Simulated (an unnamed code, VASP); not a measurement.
P3O2 in VASP and in the unnamed code

```
CELL_PARAMETERS angstrom
3.05360 0.00000 0.00000
-1.52680 2.64449 0.00000
0.00000 0.00000 10.85355
ATOMIC_POSITIONS crystal
P 0.00000 0.00000 0.00000
P 0.33333 0.66667 0.55995
P 0.66667 0.33333 0.44005
O 0.33333 0.66667 0.08137
O 0.66667 0.33333 0.91863
```

Alike in both runs: functional PBE; k mesh 6 × 6 × 4; occupations gaussian, width 0.1 eV; no spin polarisation.

The unnamed code relaxed the structure, and its values are those at the end. VASP's run is a single point on that final structure, the one shown.

```csv
,VASP,unnamed code
version,VASP 6.6.1,unnamed code
potentials or method,"VASP PAW PBE potentials, release 64 (P, O_h)","scalar-relativistic, plane waves, PAW"
plane-wave cutoff (eV),1340,420
valence electrons in the cell,27,27
```

|  | VASP | unnamed code | unnamed code less VASP |
| --- | --- | --- | --- |
| gap on the k mesh at the Fermi level (eV) | none | none | - |
| pressure (GPa) | -0.2 | 0.1 | +0.30 |
| rms of the force components (eV/Å) | 0.024 | 0.014 | -0.0103 |

A gap of «none» marks a metal or a gap that the smearing closes.

The k mesh is coarse, so the values compare programs but aren't converged.

Time and hardware:

|  | VASP | unnamed code |
| --- | --- | --- |
| wall time | not given | 65 s |
| run on | 1 core | 1 thread |
| processor | AMD EPYC 7R13 (Zen 3) | Arm Neoverse V2 |
| launch command | `mpirun -np 1 vasp_std > vasp.out` | `dft run input.yaml --threads 1 --pin off --max-ram 2560MiB --backend cpu --events-out ev --progress --plain --runs-dir out` |

Each run was timed once on a host shared with other jobs, which can slow it. The unnamed code's time covers its whole relaxation, of 34 steps. The unnamed code was a development build. These times show the scale of the cost.
